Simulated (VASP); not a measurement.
CoPt2O2: single point with PBEsol

System: CoPt2O2, a slab with vacuum.

```
CELL_PARAMETERS angstrom
2.81018 0.00000 0.00000
-1.40509 2.43369 0.00000
0.00000 0.00000 20.89887
ATOMIC_POSITIONS crystal
Pt 0.66667 0.33333 0.35474
Pt 0.33333 0.66667 0.64526
O 0.66667 0.33333 0.45291
O 0.33333 0.66667 0.54709
Co 0.00000 0.00000 0.50000
```

```json
{"Program": "VASP 6.6.1", "Task": "single point", "Functional": "PBEsol", "Potentials or basis": "VASP PAW PBE potentials, release 64 (Pt, O, Co)", "Cutoff": "520 eV", "k mesh": "12 × 12 × 1", "Occupations": "gaussian, width 0.1 eV", "Spin": "no spin polarisation"}
```

```
Largest force          : 0.012 eV/Å
Band gap on the k mesh : zero (an odd number of electrons rules out a gap without spin polarisation)
```

Forces in eV/Å, atoms in the order of the input:
```
Pt   0.000  0.000 -0.012
Pt   0.000  0.000  0.012
O    0.000  0.000 -0.002
O    0.000  0.000  0.002
Co   0.000  0.000  0.000
```

Levels at points of the mesh, in eV from the Fermi level:
```csv
k point,band 16,band 17,band 18,band 19,band 20,band 21,band 22,band 23,band 24,band 25
"(0.00, 0.00, 0.00)",-1.70,-1.70,-0.92,-0.92,-0.78,-0.52,-0.52,-0.20,1.78,1.78
"(0.50, 0.00, 0.00)",-1.03,-0.86,-0.21,0.10,0.48,0.48,1.63,1.66,2.41,2.42
```

Wall time 4.1 min on 1 thread of Intel Xeon 8259CL, with other jobs on the host, peak memory 0.33 GiB.

Caveat: the PAW data sets were made with another functional, which shifts forces and pressure a little; spin-orbit coupling is left out, which moves the levels of the heavy elements; an odd number of electrons without spin polarisation forces a metal; a magnetic or distorted state may lie lower; the run has no spin polarisation. With open d or f shells a metallic result of PBEsol can be an artefact of self-interaction; +U or a hybrid may open a gap.
